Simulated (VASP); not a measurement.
# Sr (Fm-3m) in VASP: notebook

The runs below take Sr through single point, with PBEsol.

All numbers are computed with VASP 6.6.1; they aren't measurements. Logs are shortened: lines on timing, memory, paths and dates and some standing lists are left out, and cuts for length are marked.

## Step 1: The cell of the first run

It takes space group Fm-3m (No. 225, cubic). The conventional cell has a = 5.916 Å, b = 5.916 Å, c = 5.916 Å, α = 90.00°, β = 90.00°, γ = 90.00°. Within 5.5 Å of Sr (site symmetry m-3m) lie 12 Sr at 4.18 Å.

## Step 2: Single point, PBEsol

The input, INCAR:

```
ALGO     = Normal         # electronic algorithm
EDIFF    = 1E-6           # SCF threshold, eV
ENCUT    = 500            # plane-wave cutoff, eV
GGA      = PS             # functional
GGA_COMPAT= F            
ISIF     = 2              # what is computed and relaxed
ISMEAR   = 0              # smearing method
LASPH    = T              # aspherical terms in the spheres
LCHARG   = T              # write CHGCAR
LELF     = T              # ELF
LREAL    = F              # projectors in reciprocal space
LVHAR    = T            
LWAVE    = F              # write WAVECAR
NBANDS   = 11             # bands
NELM     = 120            # most SCF steps
PREC     = Accurate       # precision mode
SIGMA    = 0.01           # smearing width, eV
```

The input, KPOINTS:

```
k-points
0
Gamma
  10 10 10
```

The input, POSCAR:

```
Sr
1.0
    0.0000000000      2.9579194551      2.9579194551
    2.9579194551      0.0000000000      2.9579194551
    2.9579194551      2.9579194551      0.0000000000
Sr
1
Direct
    0.0000000000      0.0000000000      0.0000000000
```

Potentials or basis: VASP PAW PBE potentials, release 64 (Sr_sv).

Run with:

```console
> cat potpaw_PBE.64/Sr_sv/POTCAR > POTCAR
> mpirun -np 1 vasp_std > vasp.out
```

OUTCAR:

```text
EDIFF = 1E-6
   ENCUT = 500
   GGA = PS
   ISIF = 2
   ISMEAR = 0
   LASPH = T
   LREAL = F
   NELM = 120
   PREC = Accurate

 ion  position               nearest neighbor table
   1  0.000  0.000  0.000-

  LATTYP: Found a face centered cubic cell.
 ALAT       =     5.9158389102

  Lattice vectors:

 A1 = (   0.0000000000,   2.9579194551,   2.9579194551)
 A2 = (   2.9579194551,   0.0000000000,   2.9579194551)
 A3 = (   2.9579194551,   2.9579194551,   0.0000000000)

Analysis of symmetry for initial positions (statically):
=====================================================================
 Subroutine PRICEL returns:
 Original cell was already a primitive cell.

 Routine SETGRP: Setting up the symmetry group for a
 face centered cubic supercell.

 Subroutine GETGRP returns: Found 48 space group operations
 (whereof 48 operations were pure point group operations)
 out of a pool of 48 trial point group operations.

The static configuration has the point symmetry O_h .

Analysis of symmetry for dynamics (positions and initial velocities):
=====================================================================
 Subroutine PRICEL returns:
 Original cell was already a primitive cell.

 Routine SETGRP: Setting up the symmetry group for a
 face centered cubic supercell.

 Subroutine GETGRP returns: Found 48 space group operations
 (whereof 48 operations were pure point group operations)
 out of a pool of 48 trial point group operations.

The dynamic configuration has the point symmetry O_h .

 Subroutine INISYM returns: Found 48 space group operations
 (whereof 48 operations are pure point group operations),
 and found     1 'primitive' translations

----------------------------------------------------------------------------------------

                                     Primitive cell

  volume of cell :      51.7594

  direct lattice vectors                    reciprocal lattice vectors
     0.000000000  2.957919455  2.957919455    -0.169037733  0.169037733  0.169037733
     2.957919455  0.000000000  2.957919455     0.169037733 -0.169037733  0.169037733
     2.957919455  2.957919455  0.000000000     0.169037733  0.169037733 -0.169037733

  length of vectors
     4.183129810  4.183129810  4.183129810     0.292781942  0.292781942  0.292781942

  position of ions in fractional coordinates (direct lattice)
     0.000000000  0.000000000  0.000000000

  ion indices of the primitive-cell ions
   primitive index   ion index
                 1           1

----------------------------------------------------------------------------------------

 KPOINTS: k-points

Automatic generation of k-mesh.
 Grid dimensions read from file:
 generate k-points for:   10   10   10

 Generating k-lattice:

  Cartesian coordinates                     Fractional coordinates (reciprocal lattice)
    -0.016903773  0.016903773  0.016903773     0.100000000  0.000000000  0.000000000
     0.016903773 -0.016903773  0.016903773     0.000000000  0.100000000  0.000000000
     0.016903773  0.016903773 -0.016903773     0.000000000  0.000000000  0.100000000

  Length of vectors
     0.029278194  0.029278194  0.029278194

  Shift w.r.t. Gamma in fractional coordinates (k-lattice)
     0.000000000  0.000000000  0.000000000

 Subroutine IBZKPT returns following result:
 ===========================================

 Found     47 irreducible k-points:

 Following reciprocal coordinates:
            Coordinates               Weight
  0.000000  0.000000  0.000000      1.000000
  0.100000  0.000000  0.000000      8.000000
  0.200000  0.000000  0.000000      8.000000
  0.300000  0.000000  0.000000      8.000000
  0.400000  0.000000  0.000000      8.000000
  0.500000  0.000000  0.000000      4.000000
[... 16 lines left out ...]
  0.300000  0.300000  0.000000      6.000000
  0.400000  0.300000  0.000000     24.000000
 [... further k-points ...]
   k-points           NKPTS =     47   k-points in BZ     NKDIM =     47   number of bands    NBANDS=     11
   number of dos      NEDOS =    301   number of ions     NIONS =      1
   total plane-waves  NPLWV =  32768
   dimension x,y,z NGX =    32 NGY =   32 NGZ =   32
   dimension x,y,z NGXF=    64 NGYF=   64 NGZF=   64
   ions per type =               1
   NGX,Y,Z   is equivalent  to a cutoff of  12.72, 12.72, 12.72 a.u.
   NGXF,Y,Z  is equivalent  to a cutoff of  25.43, 25.43, 25.43 a.u.
 SYSTEM =  unknown system
   PREC   = accura    normal or accurate (medium, high low for compatibility)
   ISTART =      0    job   : 0-new  1-cont  2-samecut
   ICHARG =      2    charge: 1-file 2-atom 10-const
   ISPIN  =      1    spin polarized calculation?
   LNONCOLLINEAR =      F non collinear calculations
   LSORBIT =      F    spin-orbit coupling
   LASPH  =      T    aspherical Exc in radial PAW
   ENCUT  =  500.0 eV  36.75 Ry    6.06 a.u.   7.63  7.63  7.63*2*pi/ulx,y,z
   NELM   =    120;   NELMIN=  2; NELMDL= -5     # of ELM steps
   EDIFF  = 0.1E-05   stopping-criterion for ELM
   LREAL  =      F    real-space projection
   EDIFFG = 0.1E-04   stopping-criterion for IOM
   NSW    =      0    number of steps for IOM
   IBRION =     -1    ionic relax: 0-MD 1-quasi-New 2-CG
   NFREE  =      0    steps in history (QN), initial steepest desc. (CG)
   ISIF   =      2    stress and relaxation
   ISYM   =      2    0-nonsym 1-usesym 2-fastsym
   POTIM  = 0.5000    time-step for ionic-motion
   TEBEG  =    0.0;   TEEND  =   0.0 temperature during run
   PSTRESS=    0.0 pullay stress
   NELECT =      10.0000    total number of electrons
   NUPDOWN=      -1.0000    fix difference up-down
   EMIN   =  10.00;   EMAX   =-10.00  energy-range for DOS
   EFERMI =   0.00;   METHOD = LEGACY
   ISMEAR =     0;   SIGMA  =   0.01  broadening in eV -4-tet -1-fermi 0-gaus
   EFERMI_NEDOS =   21; number of points for ismear=-14 and -15
   IALGO  =     38    algorithm
   IMIX   =      4    mixing-type and parameters
     AMIX     =   0.40;   BMIX     =  1.00
     AMIX_MAG =   1.60;   BMIX_MAG =  1.00
  volume/ion in A,a.u.               =      51.76       349.29
  Fermi-wavevector in a.u.,A,eV,Ry     =   0.946408  1.788452 12.186581  0.895688
  Thomas-Fermi vector in A             =   2.074403
   LORBIT       =      0    0 simple, 1 ext, 2 COOP (PROOUT), +10 PAW based schemes
   GGA     = PS    functional components
   LHFCALC =     F    Hartree Fock is set to
   AEXX    =    0.0000 exact exchange contribution
   IVDW    =     0    specifies the selected vdW correction
   LEPSILON=     F    determine dielectric tensor
   LRPA    =     F    only Hartree local field effects (RPA)
 non-spin polarized calculation
 Gauss-broadening in eV      SIGMA  =   0.01
  energy-cutoff  :      500.00
  volume of cell :       51.76
 maximum number of plane-waves:      1363
   NGX = 15   NGY = 15   NGZ = 15

 number of electron      10.0000000 magnetization

 Free energy of the ion-electron system (eV)
  ---------------------------------------------------
  ext. energy  EPLUGINS =         0.00000000
  ---------------------------------------------------
  free energy    TOTEN  =        -1.83861066 eV

  energy without entropy =       -1.83849472  energy(sigma->0) =       -1.83855269

 E-fermi :   1.7214     XC(G=0):  -7.6212

 val. band max:        1.7120483075   @ k =  -0.4000   0.3000   0.0000
 cond. band min:       1.7306293732   @ k =  -0.3000   0.4000   0.2000
 fundamental gap:      0.0185810657
 Fermi energy:         1.7213711925

 k-point     1 :       0.0000    0.0000    0.0000
  band No.  band energies     occupation
      1     -34.7115      2.00000
      2     -16.6009      2.00000
      3     -16.6009      2.00000
      4     -16.6009      2.00000
      5      -2.0477      2.00000
      6       4.1018      0.00000
      7       4.1018      0.00000
      8       4.1018      0.00000
      9       5.6772      0.00000
     10       5.6772      0.00000
     11       9.0060      0.00000

 k-point     2 :       0.1000    0.0000    0.0000
  band No.  band energies     occupation
      1     -34.7097      2.00000
      2     -16.6252      2.00000
      3     -16.6041      2.00000
      4     -16.6041      2.00000
      5      -1.8770      2.00000
      6       3.8440      0.00000
      7       4.1808      0.00000
      8       4.1808      0.00000
      9       5.5722      0.00000
     10       5.5722      0.00000
     11       9.4341      0.00000

 k-point     3 :       0.2000    0.0000    0.0000
  band No.  band energies     occupation
      1     -34.7050      2.00000
      2     -16.6881      2.00000
      3     -16.6124      2.00000
      4     -16.6124      2.00000
      5      -1.3910      2.00000
      6       3.2851      0.00000
      7       4.2900      0.00000
      8       4.2900      0.00000
      9       5.4988      0.00000
     10       5.4988      0.00000
     11       9.2097      0.00000

 k-point     4 :       0.3000    0.0000    0.0000
  band No.  band energies     occupation
      1     -34.6991      2.00000
      2     -16.7643      2.00000
      3     -16.6228      2.00000
      4     -16.6228      2.00000
      5      -0.6737      2.00000
      6       2.6903      0.00000
      7       4.1858      0.00000
      8       4.1858      0.00000
      9       5.8516      0.00000
     10       5.8516      0.00000
     11       8.3953      0.00000

 k-point     5 :       0.4000    0.0000    0.0000
  band No.  band energies     occupation
      1     -34.6944      2.00000
      2     -16.8247      2.00000
      3     -16.6311      2.00000
      4     -16.6311      2.00000
      5       0.1044      2.00000
      6       2.1585      0.00000
      7       4.0082      0.00000
      8       4.0082      0.00000
      9       6.4625      0.00000
     10       6.4625      0.00000
     11       7.8715      0.00000
[... 211 lines left out ...]
 k-point    21 :      -0.3000    0.2000    0.0000
  band No.  band energies     occupation
      1     -34.6926      2.00000
      2     -16.7892      2.00000
      3     -16.6929      2.00000
      4     -16.6344      2.00000
      5       0.3671      2.00000
      6       2.4036      0.00000
      7       3.1334      0.00000
      8       4.4884      0.00000
      9       5.6207      0.00000
     10       7.0651      0.00000
     11       8.0018      0.00000

 k-point    22 :      -0.2000    0.2000    0.0000
  band No.  band energies     occupation
      1     -34.6971      2.00000
      2     -16.7522      2.00000
      3     -16.6694      2.00000
      4     -16.6216      2.00000
      5      -0.4092      2.00000
      6       2.7687      0.00000
      7       3.5287      0.00000
      8       4.6731      0.00000
      9       4.9991      0.00000
     10       6.6193      0.00000
     11       8.9345      0.00000

 k-point    23 :       0.3000    0.3000    0.0000
  band No.  band energies     occupation
      1     -34.6951      2.00000
      2     -16.7566      2.00000
      3     -16.6594      2.00000
      4     -16.6594      2.00000
      5      -0.2510      2.00000
      6       2.5187      0.00000
      7       3.4533      0.00000
      8       5.1784      0.00000
      9       5.1784      0.00000
     10       6.3626      0.00000
     11      10.0890      0.00000

 k-point    24 :       0.4000    0.3000    0.0000
  band No.  band energies     occupation
      1     -34.6913      2.00000
      2     -16.7890      2.00000
      3     -16.6772      2.00000
      4     -16.6695      2.00000
      5       0.3200      2.00000
      6       2.2937      0.00000
      7       3.0823      0.00000
      8       5.3306      0.00000
      9       5.7084      0.00000
     10       6.7053      0.00000
     11       8.5210      0.00000

 [... further k-points ...]

------------------------ aborting loop because EDIFF is reached ----------------------------------------

  FORCE on cell =-STRESS in cart. coord.  units (eV):
  Direction    XX          YY          ZZ          XY          YZ          ZX
  --------------------------------------------------------------------------------------
  -------------------------------------------------------------------------------------
  Total        0.0019431      0.0019431      0.0019431      0.0000000     -0.0000000     -0.0000000
  in kB        0.0601485      0.0601485      0.0601485      0.0000000     -0.0000000     -0.0000000
  external PRESSURE =       0.0601485 kB  Pullay stress =       0.0000000 kB

 VOLUME and BASIS-vectors are now :
 -----------------------------------------------------------------------------
  energy-cutoff  :      500.00
  volume of cell :       51.76
      direct lattice vectors                 reciprocal lattice vectors
     0.000000000  2.957919455  2.957919455    -0.169037733  0.169037733  0.169037733
     2.957919455  0.000000000  2.957919455     0.169037733 -0.169037733  0.169037733
     2.957919455  2.957919455  0.000000000     0.169037733  0.169037733 -0.169037733

 POSITION                                       TOTAL-FORCE (eV/Angst)
 -----------------------------------------------------------------------------------
      0.00000      0.00000      0.00000         0.000000     -0.000000      0.000000
 -----------------------------------------------------------------------------------
    total drift:                                0.000000      0.000000      0.000000

  FREE ENERGIE OF THE ION-ELECTRON SYSTEM (eV)
  ---------------------------------------------------
  free  energy   TOTEN  =        -1.8386106595 eV

  energy  without entropy=       -1.8384947246  energy(sigma->0) =       -1.83855269
```

Wall time 20 s (1 thread of Intel Xeon 8259CL, shared host); peak memory 0.18 GiB.

What came out:

```yaml
Free_energy: -1.8386 eV
Pressure: 0.0 GPa
Band_gap_on_the_k_mesh: zero (bands 5 and 6 overlap by 0.02 eV)
```

Levels at points of the mesh, in eV from the Fermi level:
```
           k point  band 3  band 4  band 5  band 6  band 7  band 8
(0.00, 0.00, 0.00)  -18.32  -18.32   -3.77    2.38    2.38    2.38
(0.50, 0.00, 0.00)  -18.36  -18.36   -1.19    0.14    2.21    2.21
(0.50, 0.50, 0.00)  -18.41  -18.41   -0.73    0.27    1.18    5.09
```

Caveat: the PAW data sets were made with another functional, which shifts forces and pressure a little.

## Step 3: Single point, PBEsol

The input, INCAR:

```
ALGO = Normal
EDIFF = 1E-6
ENCUT = 500
GGA = PS
GGA_COMPAT = False
ISIF = 2
ISMEAR = 0
LASPH = True
LCHARG = False
LREAL = False
LWAVE = False
NBANDS = 11
NELM = 120
PREC = Accurate
SIGMA = 0.1
```

The input, KPOINTS:

```
k-points
0
Gamma
  12 12 12
```

POSCAR is that of step 2.

Potentials or basis: VASP PAW PBE potentials, release 64 (Sr_sv).

Run with:

```console
> cat potpaw_PBE.64/Sr_sv/POTCAR > POTCAR
> mpirun -np 1 vasp_std > vasp.out
```

Wall time 27 s (1 thread of Intel Xeon 8259CL, shared host); peak memory 0.19 GiB.

It converged, with:

* Free energy: -1.8425 eV
* Pressure: 0.0 GPa
* Band gap on the k mesh: zero (filled and empty bands overlap)

Levels at points of the mesh, in eV from the Fermi level:
```tsv
k point	band 1	band 2	band 3	band 4	band 5	band 6	band 7	band 8	band 9	band 10
(0.00, 0.00, 0.00)	-36.43	-18.32	-18.32	-18.32	-3.76	2.39	2.39	2.39	3.96	3.96
(0.50, 0.00, 0.00)	-36.41	-18.57	-18.35	-18.35	-1.18	0.15	2.22	2.22	5.09	5.09
(0.50, 0.50, 0.00)	-36.41	-18.55	-18.41	-18.41	-0.72	0.27	1.18	5.10	5.42	5.42
```

Caveat: the PAW data sets were made with another functional, which shifts forces and pressure a little.

(Part 1 of 2 ends here.)

The gap in the log of VASP goes by the Fermi energy; the results here count the filled bands.